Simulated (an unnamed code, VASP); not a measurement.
**One calculation of MgZn3O4, two programs**

The input INCAR:

```
PREC = Accurate
ENCUT = 600
EDIFF = 1E-7
ISMEAR = 0
SIGMA = 0.1
LREAL = F
LASPH = T
NELM = 60
ALGO = Normal
ISIF = 3
LWAVE = F
LCHARG = F
GGA = PE
IBRION = 2
NSW = 90
EDIFFG = -0.04
```

Contents of KPOINTS:

```
Automatic mesh
0
Gamma
  6 6 2
```

The input POSCAR:

```
MgZn3O4
1.0
    3.2514586400      0.0000000000      0.0000000000
    0.0000000000      3.2514586400      0.0000000000
    0.0000000000      0.0000000000      9.1965138200
Mg Zn O
1 3 4
Direct
    0.0000000000      0.0000000000      0.0000000000
    0.5000000000      0.5000000000      0.2500000000
    0.0000000000      0.0000000000      0.5000000000
    0.5000000000      0.5000000000      0.7500000000
    0.0000000000      0.0000000000      0.2500000000
    0.5000000000      0.5000000000      0.5000000000
    0.0000000000      0.0000000000      0.7500000000
    0.5000000000      0.5000000000      0.0000000000
```

Input for the unnamed code:

```yaml
crystal:
  lattice:
    - [3.25145864, 0.0, 0.0]
    - [0.0, 3.25145864, 0.0]
    - [0.0, 0.0, 9.19651382]
  atoms:
    - { symbol: Mg, position: [0.0, 0.0, 0.0] }
    - { symbol: Zn, position: [0.5, 0.5, 0.25] }
    - { symbol: Zn, position: [0.0, 0.0, 0.5] }
    - { symbol: Zn, position: [0.5, 0.5, 0.75] }
    - { symbol: O, position: [0.0, 0.0, 0.25] }
    - { symbol: O, position: [0.5, 0.5, 0.5] }
    - { symbol: O, position: [0.0, 0.0, 0.75] }
    - { symbol: O, position: [0.5, 0.5, 0.0] }
basis:
  ecutwfc: 420
kpoints:
  mp_grid: { grid: [6, 6, 2] }
hamiltonian:
  xc: pbe
scf:
  occupations: { method: gaussian, width: 0.1 }
  lower_state_search: "off"
output:
  forces: true
  stress: true
  eigenvalues: true
relax:
  adjacent_minimum: "off"
  f_tol: 0.04
  max_steps: 70
  cell: { stress_tol: 0.4 }
```

Alike in both runs: task relaxation of cell and atoms; functional PBE; k mesh 6 × 6 × 2; occupations gaussian, width 0.1 eV; no spin polarisation.

|  | VASP | unnamed code |
| --- | --- | --- |
| version | VASP 6.6.1 | unnamed code |
| potentials or method | VASP PAW PBE potentials, release 64 (Mg, Zn, O), cutoff 600 eV | scalar-relativistic, plane waves, PAW |
| valence electrons in the cell | 62 | 70 |

```tsv
	VASP	unnamed code	unnamed code less VASP
gap on the k mesh at the Fermi level, each at its own relaxed structure (eV)	1.11	1.14	+0.036
relaxed volume (Å³/atom)	10.04	10.03	-0.013
relaxed length of the cell vector where the two differ most (Å)	3.053	3.051	-0.0019
```

VASP's potentials hold 62 valence electrons a cell and the unnamed code's 70, so a difference there can come from the potentials and not from the codes.

Noted on VASP's run: the volume moved by over 15 %.

Cost of the runs:

|  | unnamed code | VASP |
| --- | --- | --- |
| wall time | 21 s | not given |
| run on | 1 thread | 1 core |
| processor | Intel Xeon 6975P-C (Granite Rapids) | Intel Xeon 6975P-C (Granite Rapids) |
| launch command | `dft run input.yaml --threads 1 --pin off --max-ram 2560MiB --backend cpu --events-out ev --progress --plain --runs-dir out` | `mpirun -np 1 vasp_std > vasp.out` |

Each time is that of a single run on a shared host, so it is rough. The unnamed code's time covers its whole relaxation, of 7 steps. The unnamed code was a development build.
